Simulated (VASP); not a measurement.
Here is a VASP 6.6.1 calculation.

INCAR

```
SYSTEM = LiNbO3
PREC = Accurate
ENCUT = 520
EDIFF = 1E-6
ISMEAR = 0
SIGMA = 0.05
LREAL = .FALSE.
LASPH = .TRUE.
NELM = 80
ALGO = Normal
ISIF = 2
LWAVE = .FALSE.
LCHARG = .FALSE.
NBANDS = 45
```

KPOINTS

```
Automatic mesh
0
G
  6 6 6
  0 0 0
```

File POSCAR:

```
LiNbO3
1.0
    2.4804452984      1.4854305313      4.5683358270
   -2.6652370044      1.4854305313      4.6712494730
   -0.0923958530     -2.9708610626      4.6197926500
Li Nb O
2 2 6
Direct
    0.3567148649      0.3567148649      0.3567148649
    0.6432851351      0.6432851351      0.6432851351
    0.1441165908      0.1441165908      0.1441165908
    0.8558834092      0.8558834092      0.8558834092
    0.5602157378      0.9564037177      0.2200141155
    0.2200141155      0.5602157378      0.9564037177
    0.9564037177      0.2200141155      0.5602157378
    0.4397842622      0.0435962823      0.7799858845
    0.7799858845      0.4397842622      0.0435962823
    0.0435962823      0.7799858845      0.4397842622
```

Potentials or basis: VASP PAW LDA potentials, release 64 (Li_sv, Nb_sv, O).

Launch:

```bash
$ cat potpaw_LDA.64/Li_sv/POTCAR potpaw_LDA.64/Nb_sv/POTCAR potpaw_LDA.64/O/POTCAR > POTCAR
$ mpirun -np 1 vasp_std > vasp.out
```

Q: What does it give for the largest force?

A: 0.758 eV/Å.

Q: Predict the band gap on the k mesh.

A: 3.80 eV (least direct gap 3.84 eV).

Forces on the atoms (eV/Å):
```
Li  -0.050 -0.011 -0.003
Li   0.050  0.011  0.003
Nb   0.518 -0.316  0.010
Nb  -0.518  0.316 -0.010
O    0.360  0.143  0.152
O    0.702 -0.087  0.272
O    0.220 -0.129 -0.269
O   -0.360 -0.143 -0.152
O   -0.702  0.087 -0.272
O   -0.220  0.129  0.269
```

Caveat: the cell differs from its parent crystal (strain -0.0400 x Voigt [0, 0, 0, 0, 1, 0]). A k mesh can miss the band edges.

Time and hardware: the LDA single point behind this (10 atoms in its input) took 6.6 min (wall time) on one MPI rank of Intel Xeon Platinum 8488C (Sapphire Rapids). The host was shared with other jobs.
